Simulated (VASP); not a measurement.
Runs of VASP 6.6.1 on GaSb. The structure is that of space group I-4m2 (No. 119), or close to it. The cells are those of the table. 

| cell | gap on the mesh (eV) | pressure (GPa) |
| --- | --- | --- |
| a = 4.431, b = 4.431, c = 4.537 Å, angles 59.2, 59.2, 61.6°, 2 atoms | (a) | (b) |
| a = 4.323, b = 4.323, c = 4.429 Å, angles 59.2, 59.2, 61.6°, 2 atoms | 0.14 | -1.1 |
| a = 4.378, b = 4.378, c = 4.213 Å, angles 61.2, 61.2, 57.5°, 2 atoms | none | 0.2 |
| a = 4.327, b = 4.327, c = 4.537 Å, angles 58.4, 58.4, 63.2°, 2 atoms | 0.01 | -2.1 |
| a = 4.378, b = 4.378, c = 4.537 Å, angles 58.8, 58.8, 62.4°, 2 atoms | (c) | -3.1 |

Alike in all rows: task single point; level PBEsol; potentials or basis VASP PAW PBE potentials, release 64 (Ga_d, Sb); no spin polarisation; k mesh 18 × 18 × 18; cutoff (eV) 520; smearing gaussian 0.15 eV.

Task: Estimate the missing entries.

Result: (a) 0.13; (b) -3.9; (c) 0.08.

Caveats: semilocal functionals underestimate gaps, and a narrow one can read as zero; the PAW data sets were made with another functional, which shifts forces and pressure a little; spin-orbit coupling is left out, which moves the levels of the heavy elements; the cell stands under tension (at least some runs).

A k mesh can miss the band edges, and the runs leave out spin-orbit coupling on Ga, Sb.

A gap of «none» marks levels without a gap at the run's occupations.

Time and hardware: 5 timed runs behind this (PBEsol single point; inputs of 2 atoms) took 2.1 to 9.2 min of wall time each (median 8.8 min), on one MPI rank of Intel Xeon 6975P-C (Granite Rapids) or Intel Xeon 8259CL. Launch command: `mpirun -np 1 vasp_std > vasp.out`. The hosts were shared with other jobs.
